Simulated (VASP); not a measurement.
# SiO in VASP: single point with PBE+D3(BJ)

Aim: the single point of SiO with PBE+D3(BJ).

Everything below comes from runs of VASP 6.6.1. Logs are shortened: lines on timing, memory, paths and dates and some standing lists are left out, and cuts for length are marked.

**1. The cell of the first run**

The cell holds a slab with vacuum, 8 atoms: a = 4.435 Å, b = 2.675 Å, c = 21.714 Å, α = 90.00°, β = 90.00°, γ = 90.00°.

**2. Single point, PBE+D3(BJ) (layers slid over each other)**

Contents of INCAR:

```
PREC = Accurate ; ENCUT = 520
EDIFF = 1E-6 ; ISMEAR = 0
SIGMA = 0.05 ; LREAL = F
LASPH = T ; NELM = 120
ALGO = Normal ; ISIF = 2
LWAVE = F ; LCHARG = T
LDIPOL = T ; IDIPOL = 3
DIPOL = 0.5 0.5 0.402 ; GGA = PE
IVDW = 12 ; LELF = T
LVHAR = T ; LVACPOTAV = T
NBANDS = 30 ; GGA_COMPAT = F
NELMDL = -8
```

Contents of KPOINTS:

```
Automatic mesh
0
Gamma
  6 10 1
```

Contents of POSCAR:

```
SiO
1.0
    4.4348218690      0.0000000000      0.0000000000
    0.0000000000      2.6747403133      0.0000000000
    0.0000000000      0.0000000000     21.7143829628
Si O
4 4
Direct
    0.1679831653      0.2500000000      0.3042771923
    0.6679831653      0.7500000000      0.2072359140
    1.4179831653      0.7500000000      0.5970412784
    0.9179831653      0.2500000000      0.5000000000
    0.3920168347      0.7500000000      0.2699174903
   -0.1079831653      0.2500000000      0.2415956160
    1.1939494959      0.2500000000      0.5626815763
    1.6939494959      0.7500000000      0.5343597020
```

Potentials or basis: VASP PAW PBE potentials, release 64 (Si, O).

Started as:

```
> cat potpaw_PBE.64/Si/POTCAR potpaw_PBE.64/O/POTCAR > POTCAR
> mpirun -np 1 vasp_std > vasp.out
```

OUTCAR:

```text
PREC = Accurate
   ENCUT = 520
   EDIFF = 1E-6
   ISMEAR = 0
   LREAL = F
   LASPH = T
   NELM = 120
   ISIF = 2
   GGA = PE
   IVDW = 12
   NELMDL = -8
 IVDW          = 12

 ion  position               nearest neighbor table
   1  0.168  0.250  0.304-   5 1.83   5 1.83   6 1.83
   2  0.668  0.750  0.207-   6 1.83   6 1.83   5 1.83
   3  0.418  0.750  0.597-   7 1.83   7 1.83   8 1.83
   4  0.918  0.250  0.500-   8 1.83   8 1.83   7 1.83
   5  0.392  0.750  0.270-   1 1.83   1 1.83   2 1.83
   6  0.892  0.250  0.242-   2 1.83   2 1.83   1 1.83
   7  0.194  0.250  0.563-   3 1.83   3 1.83   4 1.83
   8  0.694  0.750  0.534-   4 1.83   4 1.83   3 1.83

  LATTYP: Found a simple orthorhombic cell.
 ALAT       =     2.6747403133
 B/A-ratio  =     1.6580382951
 C/A-ratio  =     8.1183144602

  Lattice vectors:

 A1 = (   0.0000000000,  -2.6747403133,   0.0000000000)
 A2 = (   4.4348218690,   0.0000000000,   0.0000000000)
 A3 = (   0.0000000000,   0.0000000000,  21.7143829628)

Analysis of symmetry for initial positions (statically):
=====================================================================
 Subroutine PRICEL returns:
 Original cell was already a primitive cell.

 Routine SETGRP: Setting up the symmetry group for a
 simple orthorhombic supercell.

 Subroutine GETGRP returns: Found  4 space group operations
 (whereof  1 operations were pure point group operations)
 out of a pool of  8 trial point group operations.

The static configuration has the point symmetry C_1 .
 The point group associated with its full space group is C_2h.

Analysis of symmetry for dynamics (positions and initial velocities):
=====================================================================
 Subroutine PRICEL returns:
 Original cell was already a primitive cell.

 Routine SETGRP: Setting up the symmetry group for a
 simple orthorhombic supercell.

 Subroutine GETGRP returns: Found  4 space group operations
 (whereof  1 operations were pure point group operations)
 out of a pool of  8 trial point group operations.

The dynamic configuration has the point symmetry C_1 .
 The point group associated with its full space group is C_2h.

 Subroutine INISYM returns: Found  4 space group operations
 (whereof  1 operations are pure point group operations),
 and found     1 'primitive' translations

----------------------------------------------------------------------------------------

                                     Primitive cell
[... 113 lines left out ...]
   NELECT =      40.0000    total number of electrons
   NUPDOWN=      -1.0000    fix difference up-down
   EMIN   =  10.00;   EMAX   =-10.00  energy-range for DOS
   EFERMI =   0.00;   METHOD = LEGACY
   ISMEAR =     0;   SIGMA  =   0.05  broadening in eV -4-tet -1-fermi 0-gaus
   EFERMI_NEDOS =   21; number of points for ismear=-14 and -15
   IALGO  =     38    algorithm
   IMIX   =      4    mixing-type and parameters
     AMIX     =   0.40;   BMIX     =  1.00
     AMIX_MAG =   1.60;   BMIX_MAG =  1.00
  volume/ion in A,a.u.               =      32.20       217.28
  Fermi-wavevector in a.u.,A,eV,Ry     =   0.879954  1.662871 10.535238  0.774318
  Thomas-Fermi vector in A             =   2.000248
   LORBIT       =      0    0 simple, 1 ext, 2 COOP (PROOUT), +10 PAW based schemes
   GGA     = PE    functional components
   LHFCALC =     F    Hartree Fock is set to
   AEXX    =    0.0000 exact exchange contribution
   IVDW    =    12    specifies the selected vdW correction
   LEPSILON=     F    determine dielectric tensor
   LRPA    =     F    only Hartree local field effects (RPA)
 non-spin polarized calculation
 Gauss-broadening in eV      SIGMA  =   0.05
  energy-cutoff  :      520.00
  volume of cell :      257.58
 maximum number of plane-waves:      7002
 NGX is ok and might be reduce to    36
   NGX = 17   NGY =  9   NGZ = 81

 dipolmoment           0.000000      0.000000      0.000023 electrons x Angstroem

 number of electron      39.9999983 magnetization

 dipolmoment           0.000000      0.000000     -0.000003 electrons x Angstroem

 Free energy of the ion-electron system (eV)
  ---------------------------------------------------
  ext. energy  EPLUGINS =         0.00000000
  ---------------------------------------------------
  free energy    TOTEN  =       -52.15914197 eV

  energy without entropy =      -52.15914197  energy(sigma->0) =      -52.15914197

 E-fermi :  -0.2710     XC(G=0):  -4.9942

 val. band max:       -0.5684531581   @ k =   0.0000   0.5000   0.0000
 cond. band min:       0.4991709729   @ k =   0.0000   0.5000   0.0000
 fundamental gap:      1.0676241311
 Fermi energy:        -0.2710410351

 k-point     1 :       0.0000    0.0000    0.0000
  band No.  band energies     occupation
      1     -22.8862      2.00000
      2     -22.8861      2.00000
      3     -21.1031      2.00000
      4     -21.1030      2.00000
      5     -12.1064      2.00000
      6     -12.0974      2.00000
[... 781 lines left out ...]
     29       6.7365      0.00000
     30       6.8369      0.00000

------------------------ aborting loop because EDIFF is reached ----------------------------------------

 Edisp (eV)   -1.05107

 E8    (eV) :    -0.3969

  FORCE on cell =-STRESS in cart. coord.  units (eV):
  Direction    XX          YY          ZZ          XY          YZ          ZX
  --------------------------------------------------------------------------------------
  -------------------------------------------------------------------------------------
  Total      -0.08551     0.00693    -0.21121     0.00000     0.00000    -0.05611
  in kB      -0.53188     0.04314    -1.31376     0.00000     0.00000    -0.34899
  external pressure =       -0.60 kB  Pullay stress =        0.00 kB

 VOLUME and BASIS-vectors are now :
 -----------------------------------------------------------------------------
  energy-cutoff  :      520.00
  volume of cell :      257.58
      direct lattice vectors                 reciprocal lattice vectors
     4.434821869  0.000000000  0.000000000     0.225488200  0.000000000  0.000000000
     0.000000000  2.674740313  0.000000000     0.000000000  0.373868070  0.000000000
     0.000000000  0.000000000 21.714382963     0.000000000  0.000000000  0.046052425

 POSITION                                       TOTAL-FORCE (eV/Angst)
 -----------------------------------------------------------------------------------
      0.74498      0.66869      6.60719        -0.008706     -0.000000      0.027962
      2.96239      2.00606      4.50000        -0.001532      0.000000     -0.000522
      1.85368      2.00606     12.96438         0.001532     -0.000000      0.000522
      4.07109      0.66869     10.85719         0.008706      0.000000     -0.027962
      1.73852      2.00606      5.86109         0.021658      0.000000     -0.011403
      3.95594      0.66869      5.24610        -0.001893      0.000000      0.005925
      0.86013      0.66869     12.21828         0.001893     -0.000000     -0.005925
      3.07754      2.00606     11.60329        -0.021658      0.000000      0.011403
 -----------------------------------------------------------------------------------
    total drift:                               -0.000049      0.000000     -0.000153

  FREE ENERGIE OF THE ION-ELECTRON SYSTEM (eV)
  ---------------------------------------------------
  free  energy   TOTEN  =       -53.2102083176 eV

  energy  without entropy=      -53.2102083176  energy(sigma->0) =      -53.21020832

 vacuum level on the upper side and lower side of the slab         4.680         4.680
```

OSZICAR:

```text
N       E                     dE             d eps       ncg     rms          rms(c)
DAV:   1     0.311538371792E+03    0.31154E+03   -0.16482E+04  1440   0.107E+03
DAV:   2    -0.992974619042E+01   -0.32147E+03   -0.30876E+03  1962   0.245E+02
DAV:   3    -0.558597183503E+02   -0.45930E+02   -0.45525E+02  1772   0.102E+02
[... 16 lines left out ...]
DAV:  20    -0.521591184767E+02   -0.40198E-04   -0.10267E-06  1358   0.461E-03    0.925E-04
DAV:  21    -0.521591325919E+02   -0.14115E-04   -0.33987E-07  1348   0.229E-03    0.467E-04
DAV:  22    -0.521591399921E+02   -0.74002E-05   -0.22738E-07  1260   0.151E-03    0.310E-04
DAV:  23    -0.521591412974E+02   -0.13053E-05   -0.29373E-08  1308   0.115E-03    0.173E-04
DAV:  24    -0.521591419657E+02   -0.66823E-06   -0.22657E-08  1226   0.547E-04
   1 F= -.53210208E+02 E0= -.53210208E+02  d E =-.202402E-18
```

stdout:

```text
POSCAR found type information on POSCAR SiO
 POSCAR found :  2 types and       8 ions
 scaLAPACK will be used
 LDA part: xc-table for (Slater+PW92), standard interpolation
 POSCAR, INCAR and KPOINTS ok, starting setup
 FFT: planning ... GRIDC
 FFT: planning ... GRID_SOFT
 FFT: planning ... GRID
 WAVECAR not read
 entering main loop
 -----------------------------------------------------------------------------
|                                                                             |
|           W    W    AA    RRRRR   N    N  II  N    N   GGGG   !!!           |
|           W    W   A  A   R    R  NN   N  II  NN   N  G    G  !!!           |
|           W    W  A    A  R    R  N N  N  II  N N  N  G       !!!           |
|           W WW W  AAAAAA  RRRRR   N  N N  II  N  N N  G  GGG   !            |
|           WW  WW  A    A  R   R   N   NN  II  N   NN  G    G                |
|           W    W  A    A  R    R  N    N  II  N    N   GGGG   !!!           |
|                                                                             |
|     Did not find any points to average over, which means that no vacuum     |
|     field-free region was found. Please increase the size of  your cell     |
|     in the dimension of the dipole correction to obtain accurate            |
|     workfunction values.                                                    |
|                                                                             |
 -----------------------------------------------------------------------------
```

Wall time 7.8 min (1 thread of Intel Xeon 8259CL, shared host); peak memory 0.41 GiB.

What came out:

```
Free energy                : -53.2102 eV
Largest force              : 0.029 eV/Å
Band gap on the k mesh     : 1.07 eV
Dispersion energy per atom : -0.131 eV
```

Forces in eV/Å, atoms in the order of the input:
```
Si  -0.009  0.000  0.028
Si  -0.002  0.000 -0.001
Si   0.002  0.000  0.001
Si   0.009  0.000 -0.028
O    0.022  0.000 -0.011
O   -0.002  0.000  0.006
O    0.002  0.000 -0.006
O   -0.022  0.000  0.011
```

Caveat: the cell differs from its parent crystal (layers slid over each other).
